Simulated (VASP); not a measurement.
# MgSn7O15 (a cell with a defect) in VASP: further runs

Aim: see how the results for MgSn7O15 (a cell with a defect) move with the level of theory and the settings. Levels: PBE, LDA, r2SCAN. Tasks: single point.

Program: VASP 6.6.1. These are calculated values, not measurements. Logs are shortened: lines on timing, memory, paths and dates and some standing lists are left out, and cuts for length are marked.

### 1 The cell of the first run

The cell holds a defect, 23 atoms: a = 6.827 Å, b = 6.827 Å, c = 6.476 Å, α = 90.00°, β = 90.00°, γ = 90.00°.

### 2 Single point, PBE

Contents of INCAR:

```
  PREC = Accurate
  ENCUT = 520
  EDIFF = 1E-6
  ISMEAR = -1
  SIGMA = 0.01
  LREAL = F
  LASPH = T
  NELM = 120
  ALGO = Normal
  ISIF = 2
  LWAVE = F
  LCHARG = F
  GGA = PE
  NBANDS = 112
  GGA_COMPAT = F
```

Contents of KPOINTS:

```
Automatic mesh
0
Gamma
  1 1 1
  0.25 0.25 0.25
```

Contents of POSCAR:

```
MgSn7O15
1.0
    4.8274600300      4.8274600300      0.0000000000
   -4.8274600300      4.8274600300      0.0000000000
    0.0000000000      0.0000000000      6.4759066800
Sn O Mg
7 15 1
Direct
   -0.0510553166      0.4866251580      0.2231582497
    0.5179545733      0.0041763163      0.2499115691
    0.0027569363      0.0001961694      0.0001854567
    0.5026473518      0.5035049456      0.0003826491
    0.0560746227      0.4874488831      0.7785907440
    0.4879988618      0.0037514552      0.7511993672
    0.0031391249     -0.0202305145      0.4999954694
   -0.0161981662      0.8016319091      0.2369856571
    0.5473410414      0.3167013275      0.2572163378
   -0.0126915603      0.1894702378      0.2540456621
    0.5287327050      0.6942862249      0.2517574883
    0.3091033361      0.0110656535      0.0139418315
    0.8070136212      0.4963140006     -0.0425370552
    0.1985890083      0.4880540668      0.0441508833
    0.6968136409      0.0065980867     -0.0128507102
    0.0261019251      0.8025661478      0.7633559661
    0.4662534720      0.3158474623      0.7434470937
    0.0148582276      0.1903815866      0.7467565916
    0.4697757176      0.6937442214      0.7490946426
    0.3070251210      0.0040388734      0.4879586992
    0.0034171179      0.5420494388      0.5006455714
    0.6988497013     -0.0072578540      0.5129518018
    0.5028913725      0.5091518075      0.5004466803
```

Potentials or basis: VASP PAW PBE potentials, release 64 (Sn_d, O, Mg).

Started as:

```console
$ cat potpaw_PBE.64/Sn_d/POTCAR potpaw_PBE.64/O/POTCAR potpaw_PBE.64/Mg/POTCAR > POTCAR
$ mpirun -np 1 vasp_std > vasp.out
```

OUTCAR:

```text
PREC = Accurate
   ENCUT = 520
   EDIFF = 1E-6
   ISMEAR = -1
   LREAL = F
   LASPH = T
   NELM = 120
   ISIF = 2
   GGA = PE

 ion  position               nearest neighbor table
   1  0.949  0.487  0.223-  21 1.87  13 1.98  10 2.06  14 2.06   8 2.17   5 2.97   4 3.37  23 3.54
                             3 3.64   5 3.67
   2  0.518  0.004  0.250-  12 2.09  15 2.09  22 2.11  20 2.11  11 2.12   9 2.14   6 3.24   6 3.25
                             3 3.68   7 3.69
   3  0.003  0.000  0.000-  16 2.05   8 2.05  15 2.09  10 2.09  18 2.09  12 2.09   7 3.24   7 3.24
                             1 3.64   5 3.64   2 3.68   6 3.68
   4  0.503  0.504  0.000-  11 2.09  19 2.09  13 2.10  14 2.10  17 2.11   9 2.12  23 3.24  23 3.24
                             5 3.37   1 3.37
   5  0.056  0.487  0.779-  21 1.87  14 1.98  18 2.06  13 2.06  16 2.16   1 2.97   4 3.37  23 3.55
                             3 3.64   1 3.67
   6  0.488  0.004  0.751-  15 2.09  12 2.10  20 2.11  22 2.11  19 2.12  17 2.14   2 3.24   2 3.25
                             3 3.68   7 3.69
   7  0.003  0.980  0.500-  22 2.08  20 2.08  16 2.10   8 2.10  10 2.14  18 2.15   3 3.24   3 3.24
                             2 3.69   6 3.69
   8  0.984  0.802  0.237-   3 2.05   7 2.10   1 2.17
   9  0.547  0.317  0.257-  23 2.07   4 2.12   2 2.14
  10  0.987  0.189  0.254-   1 2.06   3 2.09   7 2.14
  11  0.529  0.694  0.252-  23 2.05   4 2.09   2 2.12
  12  0.309  0.011  0.014-   2 2.09   3 2.09   6 2.10
  13  0.807  0.496  0.957-   1 1.98   5 2.06   4 2.10
  14  0.199  0.488  0.044-   5 1.98   1 2.06   4 2.10
  15  0.697  0.007  0.987-   6 2.09   3 2.09   2 2.09
  16  0.026  0.803  0.763-   3 2.05   7 2.10   5 2.16
  17  0.466  0.316  0.743-  23 2.07   4 2.11   6 2.14
  18  0.015  0.190  0.747-   5 2.06   3 2.09   7 2.15
  19  0.470  0.694  0.749-  23 2.06   4 2.09   6 2.12
  20  0.307  0.004  0.488-   7 2.08   6 2.11   2 2.11
  21  0.003  0.542  0.501-   5 1.87   1 1.87
  22  0.699  0.993  0.513-   7 2.08   2 2.11   6 2.11
  23  0.503  0.509  0.500-  11 2.05  19 2.06  17 2.07   9 2.07   4 3.24   4 3.24   1 3.54   5 3.55

  LATTYP: Found a simple tetragonal cell.
 ALAT       =     6.8270594462
 C/A-ratio  =     0.9485645659

  Lattice vectors:

 A1 = (   4.8274600300,   4.8274600300,   0.0000000000)
 A2 = (  -4.8274600300,   4.8274600300,   0.0000000000)
 A3 = (   0.0000000000,   0.0000000000,   6.4759066800)

Analysis of symmetry for initial positions (statically):
=====================================================================
 Subroutine PRICEL returns:
 Original cell was already a primitive cell.

 Routine SETGRP: Setting up the symmetry group for a
 simple tetragonal supercell.

 Subroutine GETGRP returns: Found  1 space group operations
 (whereof  1 operations were pure point group operations)
 out of a pool of 16 trial point group operations.

The static configuration has the point symmetry C_1 .

Analysis of symmetry for dynamics (positions and initial velocities):
=====================================================================
 Subroutine PRICEL returns:
 Original cell was already a primitive cell.

 Routine SETGRP: Setting up the symmetry group for a
 simple tetragonal supercell.

 Subroutine GETGRP returns: Found  1 space group operations
 (whereof  1 operations were pure point group operations)
 out of a pool of 16 trial point group operations.

The dynamic configuration has the point symmetry C_1 .

 Subroutine INISYM returns: Found  1 space group operations
 (whereof  1 operations are pure point group operations),
 and found     1 'primitive' translations

----------------------------------------------------------------------------------------

                                     Primitive cell

  volume of cell :     301.8339

  direct lattice vectors                    reciprocal lattice vectors
     4.827460030  4.827460030  0.000000000     0.103574136  0.103574136  0.000000000
    -4.827460030  4.827460030  0.000000000    -0.103574136  0.103574136  0.000000000
     0.000000000  0.000000000  6.475906680     0.000000000  0.000000000  0.154418532

  length of vectors
     6.827059446  6.827059446  6.475906680     0.146475947  0.146475947  0.154418532

  position of ions in fractional coordinates (direct lattice)
     0.948944683  0.486625158  0.223158250
     0.517954573  0.004176316  0.249911569
     0.002756936  0.000196169  0.000185457
     0.502647352  0.503504946  0.000382649
     0.056074623  0.487448883  0.778590744
     0.487998862  0.003751455  0.751199367
[... 15 lines left out ...]
     0.698849701  0.992742146  0.512951802
     0.502891373  0.509151807  0.500446680

  ion indices of the primitive-cell ions
   primitive index   ion index
                 1           1
                 2           2
                 3           3
                 4           4
                 5           5
                 6           6
[... 15 lines left out ...]
                22          22
                23          23

----------------------------------------------------------------------------------------

 KPOINTS: Automatic mesh

Automatic generation of k-mesh.
 Grid dimensions read from file:
 generate k-points for:    1    1    1

 Generating k-lattice:

  Cartesian coordinates                     Fractional coordinates (reciprocal lattice)
     0.103574136  0.103574136  0.000000000     1.000000000  0.000000000  0.000000000
    -0.103574136  0.103574136  0.000000000     0.000000000  1.000000000  0.000000000
     0.000000000  0.000000000  0.154418532     0.000000000  0.000000000  1.000000000

  Length of vectors
     0.146475947  0.146475947  0.154418532

  Shift w.r.t. Gamma in fractional coordinates (k-lattice)
     0.250000000  0.250000000  0.250000000

 Subroutine IBZKPT returns following result:
 ===========================================

 Found      4 irreducible k-points:

 Following reciprocal coordinates:
            Coordinates               Weight
  0.250000  0.250000  0.250000      2.000000
 -0.250000  0.250000  0.250000      2.000000
 -0.250000 -0.250000  0.250000      2.000000
  0.250000 -0.250000  0.250000      2.000000
   k-points           NKPTS =      4   k-points in BZ     NKDIM =      4   number of bands    NBANDS=    112
   number of dos      NEDOS =    301   number of ions     NIONS =     23
   total plane-waves  NPLWV = 139968
   dimension x,y,z NGX =    54 NGY =   54 NGZ =   48
   dimension x,y,z NGXF=   108 NGYF=  108 NGZF=   96
   ions per type =               7  15   1
   NGX,Y,Z   is equivalent  to a cutoff of  13.15, 13.15, 12.32 a.u.
   NGXF,Y,Z  is equivalent  to a cutoff of  26.30, 26.30, 24.64 a.u.
 SYSTEM =  unknown system
   PREC   = accura    normal or accurate (medium, high low for compatibility)
   ISTART =      0    job   : 0-new  1-cont  2-samecut
   ICHARG =      2    charge: 1-file 2-atom 10-const
   ISPIN  =      1    spin polarized calculation?
   LNONCOLLINEAR =      F non collinear calculations
   LSORBIT =      F    spin-orbit coupling
   LASPH  =      T    aspherical Exc in radial PAW
   ENCUT  =  520.0 eV  38.22 Ry    6.18 a.u.  12.69 12.69 12.04*2*pi/ulx,y,z
   NELM   =    120;   NELMIN=  2; NELMDL= -5     # of ELM steps
   EDIFF  = 0.1E-05   stopping-criterion for ELM
   LREAL  =      F    real-space projection
   EDIFFG = 0.1E-04   stopping-criterion for IOM
   NSW    =      0    number of steps for IOM
   IBRION =     -1    ionic relax: 0-MD 1-quasi-New 2-CG
   NFREE  =      0    steps in history (QN), initial steepest desc. (CG)
   ISIF   =      2    stress and relaxation
   ISYM   =      2    0-nonsym 1-usesym 2-fastsym
   POTIM  = 0.5000    time-step for ionic-motion
   TEBEG  =    0.0;   TEEND  =   0.0 temperature during run
   PSTRESS=    0.0 pullay stress
   NELECT =     190.0000    total number of electrons
   NUPDOWN=      -1.0000    fix difference up-down
   EMIN   =  10.00;   EMAX   =-10.00  energy-range for DOS
   EFERMI =   0.00;   METHOD = LEGACY
   ISMEAR =    -1;   SIGMA  =   0.01  broadening in eV -4-tet -1-fermi 0-gaus
   EFERMI_NEDOS =   21; number of points for ismear=-14 and -15
   IALGO  =     38    algorithm
   IMIX   =      4    mixing-type and parameters
     AMIX     =   0.40;   BMIX     =  1.00
     AMIX_MAG =   1.60;   BMIX_MAG =  1.00
  volume/ion in A,a.u.               =      13.12        88.56
  Fermi-wavevector in a.u.,A,eV,Ry     =   1.403040  2.651361 26.783357  1.968521
  Thomas-Fermi vector in A             =   2.525742
   LORBIT       =      0    0 simple, 1 ext, 2 COOP (PROOUT), +10 PAW based schemes
   GGA     = PE    functional components
   LHFCALC =     F    Hartree Fock is set to
   AEXX    =    0.0000 exact exchange contribution
   IVDW    =     0    specifies the selected vdW correction
   LEPSILON=     F    determine dielectric tensor
   LRPA    =     F    only Hartree local field effects (RPA)
 non-spin polarized calculation
  energy-cutoff  :      520.00
  volume of cell :      301.83
 maximum number of plane-waves:      8114
 NGX is ok and might be reduce to    50
   NGX = 25   NGY = 25   NGZ = 25

 number of electron     189.9999994 magnetization

 Free energy of the ion-electron system (eV)
  ---------------------------------------------------
  ext. energy  EPLUGINS =         0.00000000
  ---------------------------------------------------
  free energy    TOTEN  =      -138.87356488 eV

  energy without entropy =     -138.87356488  energy(sigma->0) =     -138.87356488

 E-fermi :   4.8422     XC(G=0): -10.5642

 val. band max:        4.5621965958   @ k =   0.2500  -0.2500   0.2500
 cond. band min:       7.0168219733   @ k =  -0.2500   0.2500   0.2500
 fundamental gap:      2.4546253775
 Fermi energy:         4.8421743260

 k-point     1 :       0.2500    0.2500    0.2500
  band No.  band energies     occupation
      1     -17.0436      2.00000
      2     -16.6788      2.00000
      3     -16.2856      2.00000
      4     -16.1911      2.00000
      5     -15.9991      2.00000
      6     -15.9726      2.00000
[... 99 lines left out ...]
    106      11.9902      0.00000
    107      12.2482      0.00000

 k-point     2 :      -0.2500    0.2500    0.2500
  band No.  band energies     occupation
      1     -17.0696      2.00000
      2     -16.6143      2.00000
      3     -16.3019      2.00000
      4     -16.1986      2.00000
      5     -15.9985      2.00000
      6     -15.9756      2.00000
[... 99 lines left out ...]
    106      11.9801      0.00000
    107      12.1505      0.00000

 k-point     3 :      -0.2500   -0.2500    0.2500
  band No.  band energies     occupation
      1     -17.0696      2.00000
      2     -16.6141      2.00000
      3     -16.3012      2.00000
      4     -16.2012      2.00000
      5     -15.9948      2.00000
      6     -15.9754      2.00000
[... 99 lines left out ...]
    106      11.9787      0.00000
    107      12.1372      0.00000

 k-point     4 :       0.2500   -0.2500    0.2500
  band No.  band energies     occupation
      1     -17.0437      2.00000
      2     -16.6787      2.00000
      3     -16.2851      2.00000
      4     -16.1935      2.00000
      5     -15.9971      2.00000
      6     -15.9712      2.00000
[... 99 lines left out ...]
    106      11.9817      0.00000
    107      12.2598      0.00000
 [bands above 107 left out]

------------------------ aborting loop because EDIFF is reached ----------------------------------------

  FORCE on cell =-STRESS in cart. coord.  units (eV):
  Direction    XX          YY          ZZ          XY          YZ          ZX
  --------------------------------------------------------------------------------------
  -------------------------------------------------------------------------------------
  Total       -1.8431293     -2.1287163     12.7199999      5.3023991      0.3019758      0.2773304
  in kB       -9.7835941    -11.2995308     67.5195809     28.1458940      1.6029306      1.4721096
  external PRESSURE =      15.4788187 kB  Pullay stress =       0.0000000 kB

 VOLUME and BASIS-vectors are now :
 -----------------------------------------------------------------------------
  energy-cutoff  :      520.00
  volume of cell :      301.83
      direct lattice vectors                 reciprocal lattice vectors
     4.827460030  4.827460030  0.000000000     0.103574136  0.103574136  0.000000000
    -4.827460030  4.827460030  0.000000000    -0.103574136  0.103574136  0.000000000
     0.000000000  0.000000000  6.475906680     0.000000000  0.000000000  0.154418532

 POSITION                                       TOTAL-FORCE (eV/Angst)
 -----------------------------------------------------------------------------------
      2.23183      6.93016      1.44515        -0.017844     -0.009542      0.026131
      2.48024      2.52057      1.61840        -0.008060     -0.007947     -0.014411
      0.01236      0.01426      0.00120         0.013715      0.032725      0.004656
     -0.00414      4.85716      0.00248        -0.005295      0.009037      0.003084
     -2.08244      2.62384      5.04208        -0.029214      0.034680     -0.025214
      2.33768      2.37391      4.86470        -0.005878      0.006720      0.007194
[... 15 lines left out ...]
     -1.41875      8.16609      3.32183        -0.043609      0.040711     -0.003773
     -0.03022      4.88560      3.24085        -0.005471     -0.000574     -0.000633
 -----------------------------------------------------------------------------------
    total drift:                               -0.001868     -0.000737     -0.000322

  FREE ENERGIE OF THE ION-ELECTRON SYSTEM (eV)
  ---------------------------------------------------
  free  energy   TOTEN  =      -138.8735648752 eV

  energy  without entropy=     -138.8735648752  energy(sigma->0) =     -138.87356488
```

Wall time 3.5 min (1 thread of Intel Xeon 8259CL, shared host); peak memory 0.39 GiB.

Results:

| Property | Result |
| --- | --- |
| Free energy | -138.8736 eV |
| Pressure | 1.5 GPa |
| Largest force | 0.067 eV/Å |
| Band gap on the k mesh | 2.45 eV |

Forces on the atoms (eV/Å):
```
Sn  -0.018 -0.010  0.026
Sn  -0.008 -0.008 -0.014
Sn   0.014  0.033  0.005
Sn  -0.005  0.009  0.003
Sn  -0.029  0.035 -0.025
Sn  -0.006  0.007  0.007
Sn   0.002  0.014  0.029
O    0.013 -0.038  0.011
O    0.002  0.012  0.066
O   -0.004 -0.004  0.017
O    0.030 -0.004  0.052
O   -0.037 -0.024  0.006
O    0.011 -0.019 -0.003
O   -0.002  0.019 -0.018
O    0.019  0.027 -0.012
O    0.044 -0.025 -0.010
O   -0.037 -0.008 -0.041
O   -0.002  0.001 -0.014
O    0.015 -0.007 -0.058
O    0.041 -0.047  0.001
O    0.006 -0.002 -0.024
O   -0.044  0.041 -0.004
Mg  -0.005 -0.001 -0.001
```

Caveat: spin-orbit coupling is left out, which moves the levels of the heavy elements.

(Part 1 of 2 ends here.)
